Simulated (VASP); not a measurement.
A run of VASP 6.6.1:

INCAR

```
ALGO = Normal ; EDIFF = 1E-6
ENCUT = 520 ; GGA = PS
ISIF = 2 ; ISMEAR = -1
LASPH = T ; LCHARG = F
LREAL = Auto ; LWAVE = F
NBANDS = 46 ; NELM = 100
PREC = Accurate ; SIGMA = 0.02
```

File KPOINTS:

```
k-points
0
Gamma
  3 3 4
```

POSCAR

```
BP
1.0
    6.1598173775      0.0000000000      0.0000000000
   -3.0799086887      5.3345583316      0.0000000000
    0.0000000000      0.0000000000      5.0145727567
B P
8 8
Direct
   -0.0184368011     -0.0076711130     -0.1576012630
   -0.0090893283     -0.0049393030      0.3626283012
   -0.0184904676      0.4710389959      0.0378620491
    0.0137526597      0.5274292313      0.5372906388
    0.4824496852     -0.0135049606     -0.0224150701
    0.4973380672      0.0098797308      0.4886264731
    0.4873391569      0.4777038401      0.0310770244
    0.4916681899      0.5078193604      0.5306898771
    0.1816253044      0.3530132924      0.2584936071
    0.3279932805      0.1640047677      0.7688062746
    0.1745345556      0.8295346540      0.2539075733
    0.3414044092      0.6685993063      0.7493463915
    0.6605460912      0.3247132925      0.2543658377
    0.8246006717      0.1746676936      0.7636307589
    0.6570005353      0.8346732238      0.2462979520
    0.8224188515      0.6499351557      0.7443728870
```

Potentials or basis: VASP PAW PBE potentials, release 64 (B, P).

Command:

```bash
$ cat potpaw_PBE.64/B/POTCAR potpaw_PBE.64/P/POTCAR > POTCAR
$ mpirun -np 1 vasp_std > vasp.out
```

Hardware: 1 thread of AMD EPYC 7R43 64-Core Processor (Zen 3) (shared host).

**Question.** Estimate the wall time of this run.

**Answer.** It took 3 min on 1 thread of AMD EPYC 7R43 64-Core Processor (Zen 3) (shared host), peak memory 0.28 GiB. Counts: scf iterations 13, k points 19.
